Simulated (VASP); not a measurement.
FrCl: single point with PBE

The system is FrCl.

```
Fr Cl
1.0
     4.23503    0.00000    0.00000
     0.00000    4.23503    0.00000
     0.00000    0.00000    4.23503
Fr Cl
1 1
Direct
  0.00000 0.00000 0.00000
  0.50000 0.50000 0.50000
```

```json
{
 "Program": "VASP 6.6.1",
 "Task": "single point",
 "Functional": "PBE",
 "Potentials or basis": "VASP PAW PBE potentials, release 64 (Fr_sv, Cl)",
 "Cutoff": "500 eV",
 "k mesh": "6 × 6 × 6",
 "Occupations": "gaussian, width 0.05 eV",
 "Spin": "no spin polarisation",
 "Dipole correction": "no",
 "Further INCAR settings": "ALGO = Normal; EDIFF = 1e-06; NBANDS = 15"
}
```

- Pressure: 0.6 GPa
- Band gap on the k mesh: 4.48 eV

Levels at points of the mesh, in eV from the valence-band top:
| k point | band 4 | band 5 | band 6 | band 7 | band 8 | band 9 | band 10 | band 11 | band 12 | band 13 |
| --- | --- | --- | --- | --- | --- | --- | --- | --- | --- | --- |
| (0.00, 0.00, 0.00) | -4.85 | -4.85 | 0.00 | 0.00 | 0.00 | 4.48 | 5.50 | 5.50 | 10.50 | 10.50 |
| (0.50, 0.00, 0.00) | -4.67 | -4.67 | -1.16 | -0.27 | -0.27 | 6.57 | 7.07 | 8.61 | 8.98 | 9.81 |
| (0.50, 0.50, 0.00) | -5.76 | -4.56 | -0.30 | -0.30 | -0.13 | 5.73 | 6.02 | 8.22 | 8.22 | 11.54 |
| (0.50, 0.50, 0.50) | -5.47 | -5.47 | -1.02 | -1.02 | -1.02 | 8.48 | 8.48 | 8.48 | 10.66 | 10.66 |

It took 25 s on 1 thread of Intel Xeon 8259CL, on a shared host, peak memory 0.19 GiB.

Caveat: spin-orbit coupling is left out, which moves the levels of the heavy elements.
